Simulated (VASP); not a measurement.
A run of VASP 6.6.1 is set up as follows.

File INCAR:

```
ALGO = Normal
EDIFF = 1E-8
ENCUT = 520
GGA = PE
ISIF = 2
ISMEAR = -1
LASPH = True
LCHARG = False
LEFG = True
LREAL = False
LWAVE = False
NBANDS = 13
NELM = 100
PREC = Accurate
SIGMA = 0.05
```

File KPOINTS:

```
k-points
0
Gamma
  13 13 13
```

Contents of POSCAR:

```
Pb
1.0
    0.0000000000      2.5454338117      2.5454338117
    2.5454338117      0.0000000000      2.5454338117
    2.5454338117      2.5454338117      0.0000000000
Pb
1
Direct
    0.0000000000      0.0000000000      0.0000000000
```

Potentials or basis: VASP PAW PBE potentials, release 64 (Pb_d).

Run with:

```bash
$ cat potpaw_PBE.64/Pb_d/POTCAR > POTCAR
$ mpirun -np 1 vasp_std > vasp.out
```

(1) What does it give for the pressure?

(2) Estimate the band gap on the k mesh.

Results:

(1) -1.1 GPa.

(2) zero (bands 7 and 8 overlap by 8.27 eV).

Caveat: spin-orbit coupling is left out, which moves the levels of the heavy elements.

The VASP run behind this took 15 s of wall time on one MPI rank of Intel Xeon 6975P-C (Granite Rapids). The host was shared with other jobs, which can slow a run.
